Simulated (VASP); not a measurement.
Input of a VASP 6.6.1 run:

File INCAR:

```
ALGO = Normal
EDIFF = 1E-7
EDIFFG = -0.002
ENCUT = 600
GGA = CA
GGA_COMPAT = F
IBRION = 2
ISIF = 3
ISMEAR = 0
LASPH = T
LCHARG = F
LREAL = F
LWAVE = F
NELM = 120
NELMIN = 4
NSW = 100
PREC = Accurate
SIGMA = 0.1
```

KPOINTS

```
k-points
0
Gamma
  16 16 16
```

The input POSCAR:

```
HfN
1.0
    0.0000000000      2.2558601200      2.2558601200
    2.2558601200      0.0000000000      2.2558601200
    2.2558601200      2.2558601200      0.0000000000
Hf N
1 1
Direct
    0.0000000000      0.0000000000      0.0000000000
    0.5000000000      0.5000000000      0.5000000000
```

Potentials or basis: VASP PAW LDA potentials, release 64 (Hf_pv, N).

Run with:

```bash
$ cat potpaw_LDA.64/Hf_pv/POTCAR potpaw_LDA.64/N/POTCAR > POTCAR
$ mpirun -np 1 vasp_std > vasp.out
```

Question: What does it give for the relaxed cell?

Answer: a = 3.155 Å, b = 3.155 Å, c = 3.155 Å, α = 60.00°, β = 60.00°, γ = 60.00°.

Question: What does it give for the space group after relaxing (to 0.1 Å)?

Answer: Fm-3m (No. 225).

Question: Predict the band gap on the k mesh.

Answer: Zero (an odd number of electrons rules out a gap without spin polarisation).

Step by step:
| step | energy change (eV) | largest force (eV/Å) | pressure (GPa) | volume (Å³) |
| --- | --- | --- | --- | --- |
| 1 | 0.0000 | 0.0000 | -9.58 | 22.96 |
| 2 | 0.0797 | 0.0000 | 24.12 | 20.75 |
| 3 | -0.0232 | 0.0000 | -0.24 | 22.22 |
| 4 | -0.0232 | 0.0000 | -0.02 | 22.21 |

Caveat: spin-orbit coupling is left out, which moves the levels of the heavy elements; an odd number of electrons without spin polarisation forces a metal; a magnetic or distorted state may lie lower.

Cost: the LDA cell relaxation behind this (2 atoms in its input) took 2.1 min on one MPI rank of Intel Xeon 8481C. The host was shared with other jobs, which can slow a run.
